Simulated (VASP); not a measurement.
Here is a VASP 6.6.1 calculation.

File INCAR:

```
SYSTEM = RbMnBr3
  ALGO = Normal
  EDIFF = 1E-6
  ENCUT = 680
  GGA = CA
  GGA_COMPAT = .FALSE.
  ISIF = 2
  ISMEAR = 0
  ISPIN = 2
  LASPH = .TRUE.
  LCHARG = .FALSE.
  LDAU = .TRUE.
  LDAUJ = 0 0.9 0
  LDAUL = -1 2 -1
  LDAUPRINT = 1
  LDAUTYPE = 1
  LDAUU = 0 7 0
  LMAXMIX = 4
  LORBIT = 11
  LREAL = .FALSE.
  LWAVE = .FALSE.
  MAGMOM = 0 0 5 -5 0 0 0 0 0 0
  NBANDS = 60
  NELM = 200
  PREC = Accurate
  SIGMA = 0.05
```

The input KPOINTS:

```
k-points
0
G
  3 3 3
  0 0 0
```

File POSCAR:

```
RbMnBr3
1.0
    7.5599990500      0.0000000000      0.0000000000
   -3.7799995300      6.5471512300      0.0000000000
    0.0000000000      0.0000000000      6.3499999500
Rb Mn Br
2 2 6
Direct
    0.3333333333      0.6666666667      0.7500000000
    0.6666666667      0.3333333333      0.2500000000
    0.0000000000      0.0000000000      0.0000000000
    0.0000000000      0.0000000000      0.5000000000
    0.1650000000      0.3300000000      0.2500000000
    0.8350000000      0.1650000000      0.7500000000
    0.6700000000      0.8350000000      0.2500000000
    0.8350000000      0.6700000000      0.7500000000
    0.1650000000      0.8350000000      0.2500000000
    0.3300000000      0.1650000000      0.7500000000
```

Potentials or basis: VASP PAW LDA potentials, release 64 (Rb_sv, Mn_sv, Br).

The run is started by

```bash
$ cat potpaw_LDA.64/Rb_sv/POTCAR potpaw_LDA.64/Mn_sv/POTCAR potpaw_LDA.64/Br/POTCAR > POTCAR
$ mpirun -np 1 vasp_std > vasp.out
```

(1) What does it give for the pressure?

(2) Predict the net moment.

Results:

(1) -1.8 GPa.

(2) 0.00 μB per cell.

Timing: the LDA+U single point behind this (10 atoms in its input) took 4.5 min on one MPI rank of Intel Xeon 6975P-C (Granite Rapids). The host was shared, so the time is rough.
